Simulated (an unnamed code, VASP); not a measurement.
## One calculation of MoSeS, two programs

The input INCAR:

```
  PREC = Accurate
  ENCUT = 400
  EDIFF = 1E-6
  ISMEAR = 0
  SIGMA = 0.04
  LREAL = F
  LASPH = T
  NELM = 120
  ALGO = Normal
  ISIF = 2
  LWAVE = F
  LCHARG = F
  LDIPOL = T
  IDIPOL = 3
  DIPOL = 0.5 0.5 0.623
  GGA = CA
  NBANDS = 20
  GGA_COMPAT = F
  NELMDL = -8
```

Contents of KPOINTS:

```
regular mesh
0
Gamma
  12 12 1
```

File POSCAR:

```
MoSeS
1.0
    3.1506981807      0.0000000000      0.0000000000
   -1.5753490903      2.7285846641      0.0000000000
    0.0000000000      0.0000000000     24.3200000000
S Mo Se
1 1 1
Direct
    0.3333333333      0.6666666667      0.5577526200
    0.6666666667      0.3333333333      0.6207534569
    0.3333333333      0.6666666667      0.6907140145
```

Input for the unnamed code:

```yaml
crystal:
  lattice:
    - [3.1506981807, 0.0, 0.0]
    - [-1.5753490903, 2.7285846641, 0.0]
    - [0.0, 0.0, 24.32]
  atoms:
    - { symbol: S, position: [0.3333333333, 0.6666666667, 0.55775262] }
    - { symbol: Mo, position: [0.6666666667, 0.3333333333, 0.6207534569] }
    - { symbol: Se, position: [0.3333333333, 0.6666666667, 0.6907140145] }
basis:
  ecutwfc: 420
kpoints:
  mp_grid: { grid: [12, 12, 1] }
hamiltonian:
  xc: lda
  pseudopotentials: { kind: paw, paw: { folder: soft_1 } }
scf:
  occupations: { method: gaussian, width: 0.04 }
  n_extra_bands: 7
  max_iter: 160
output:
  forces: true
  eigenvalues: true
efield:
  axis: 3
  dipole_correction: true
```

Alike in both runs: task single point; functional LDA; k mesh 12 × 12 × 1; occupations gaussian, width 0.04 eV; no spin polarisation.

```csv
,VASP,unnamed code
version,VASP 6.6.1,unnamed code
potentials or method,"VASP PAW LDA potentials, release 64 (S, Mo_sv, Se), cutoff 400 eV","scalar-relativistic, plane waves, PAW"
valence electrons in the cell,26,36
```

```csv
,VASP,unnamed code,unnamed code less VASP
gap on the k mesh at the Fermi level (eV),1.71,1.70,-0.005
least direct gap on the mesh (eV),1.88,1.87,-0.004
rms of the force components (eV/Å),0.046,0.020,-0.0259
```

LDA's correlation is that of Perdew and Zunger in VASP and of Perdew and Wang (1992) in the unnamed code. Atom by atom the forces differ by 0.035 eV/Å (rms over components). VASP's potentials hold 26 valence electrons a cell and the unnamed code's 36, so a difference there can come from the potentials and not from the codes.

Run times:

|  | unnamed code | VASP |
| --- | --- | --- |
| wall time | 4.7 s | not given |
| run on | 2 threads | 1 core |
| processor | AMD EPYC 7R43 (Zen 3) | Intel Xeon 6975P-C |
| launch command | `dft run input.yaml --threads 2 --pin off --max-ram 5120MiB --backend cpu --events-out ev --progress --plain --runs-dir out` | `mpirun -np 1 vasp_std > vasp.out` |

Each run was timed once on a shared host, so it is rough. A run may also have computed things that aren't shown. The unnamed code was a development build. These times show the scale of the cost.
